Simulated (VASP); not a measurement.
SiS3: single point with PBE

SiS3:

```
CELL_PARAMETERS angstrom
0.00000 3.14423 3.14423
3.14423 0.00000 3.14423
3.14423 3.14423 0.00000
ATOMIC_POSITIONS crystal
Si 0.00000 0.00000 0.00000
S 0.50000 0.50000 0.50000
S 0.25000 0.25000 0.25000
S 0.75000 0.75000 0.75000
```

```
Program                : VASP 6.6.1
Task                   : single point
Functional             : PBE
Potentials or basis    : VASP PAW PBE potentials, release 64 (Si, S)
Cutoff                 : 500 eV
k mesh                 : 6 × 6 × 6
Occupations            : gaussian, width 0.1 eV
Spin                   : no spin polarisation
Dipole correction      : no
Further INCAR settings : ALGO = Normal; EDIFF = 1e-06; NBANDS = 19
```

| Property | Result |
| --- | --- |
| Pressure | -0.1 GPa |
| Band gap on the k mesh | zero (band 11 reaches 8.86 eV, above the bottom of band 12 at 5.91 eV) |

Levels at points of the mesh, in eV from the Fermi level:
```csv
k point,band 7,band 8,band 9,band 10,band 11,band 12,band 13,band 14,band 15,band 16
"(0.00, 0.00, 0.00)",-4.18,-4.18,-4.18,-3.90,-2.35,-2.35,-2.35,3.53,3.53,5.10
"(0.50, 0.00, 0.00)",-4.53,-4.53,-2.20,-1.54,0.20,0.20,1.71,2.55,2.55,4.83
"(0.50, 0.50, 0.00)",-1.60,-0.97,-0.97,-0.10,-0.03,0.21,0.21,3.41,4.65,4.65
```

It took 8.7 s on 1 thread of Intel(R) Xeon(R) 6975P-C (Granite Rapids), on a shared host, peak memory 0.17 GiB.
